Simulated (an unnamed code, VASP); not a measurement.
# CsCl in VASP and in the unnamed code

POSCAR

```
CsCl
1.0
    3.7931600000      0.0000000000      0.0000000000
    0.0000000000      3.7931600000      0.0000000000
    0.0000000000      0.0000000000      4.1230000000
Cs Cl
1 1
Direct
    0.0000000000      0.0000000000      0.0000000000
    0.5000000000      0.5000000000      0.5000000000
```

INCAR.step1

```
PREC = Accurate
ENCUT = 550
ISMEAR = 0
SIGMA = 0.05
LREAL = F
LASPH = T
NELM = 120
NBANDS = 15
GGA = PE
ALGO = Normal
EDIFF = 1E-5
LWAVE = T
LCHARG = F
GGA_COMPAT = F
```

File INCAR.step2:

```
PREC = Accurate
ENCUT = 550
EDIFF = 1E-6
ISMEAR = 0
SIGMA = 0.05
LREAL = F
LASPH = T
NELM = 120
ALGO = Normal
ISIF = 2
LWAVE = F
LCHARG = F
METAGGA = R2SCAN
LMIXTAU = T
NBANDS = 15
ISTART = 1
GGA_COMPAT = F
```

The input KPOINTS:

```
Automatic mesh
0
Gamma
  6 6 6
```

Input for the unnamed code:

```yaml
crystal:
  lattice:
    - [3.79316, 0.0, 0.0]
    - [0.0, 3.79316, 0.0]
    - [0.0, 0.0, 4.123]
  atoms:
    - { symbol: Cs, position: [0.0, 0.0, 0.0] }
    - { symbol: Cl, position: [0.5, 0.5, 0.5] }
basis:
  ecutwfc: 500
kpoints:
  mp_grid: { grid: [6, 6, 6] }
hamiltonian:
  xc: r2scan
scf:
  occupations: { method: gaussian, width: 0.05 }
output:
  forces: true
  stress: true
  eigenvalues: true
```

Change from the starting cell: strain -0.080 along x and y, +0.000 along z, atoms carried along.

Alike in both runs: task single point; functional r2SCAN; k mesh 6 × 6 × 6; occupations gaussian, width 0.05 eV; no spin polarisation.

|  | VASP | unnamed code |
| --- | --- | --- |
| version | VASP 6.6.1 | unnamed code |
| potentials or method | VASP PAW PBE potentials, release 64 (Cs_sv, Cl) | scalar-relativistic, plane waves, PAW |
| plane-wave cutoff (eV) | 550 | 500 |
| valence electrons in the cell | 16 | 16 |

```csv
,VASP,unnamed code,unnamed code less VASP
gap on the k mesh at the Fermi level (eV),5.41,5.42,+0.008
least direct gap on the mesh (eV),5.41,5.42,+0.008
pressure (GPa),5.3,5.2,-0.11
"traceless stress, the component that is largest in VASP (GPa)",-1.77,-1.76,+0.010
```

VASP's potentials were made for PBE, not for r2SCAN.

Neither program's run includes spin-orbit coupling.

Run times:

|  | VASP | unnamed code |
| --- | --- | --- |
| wall time | not given | 5.7 s |
| run on | 1 core | 1 thread |
| processor | Intel Xeon 8259CL | Arm Neoverse V1 |
| launch command | `mpirun -np 1 vasp_std > vasp.out` | `dft run input.yaml --threads 1 --pin off --max-ram 2560MiB --backend cpu --events-out ev --progress --plain --runs-dir out` |

Each time is that of a single run on a host shared with other jobs, which can slow it. A time includes anything else that the run computed. The unnamed code was a development build. These times show the scale of the cost.
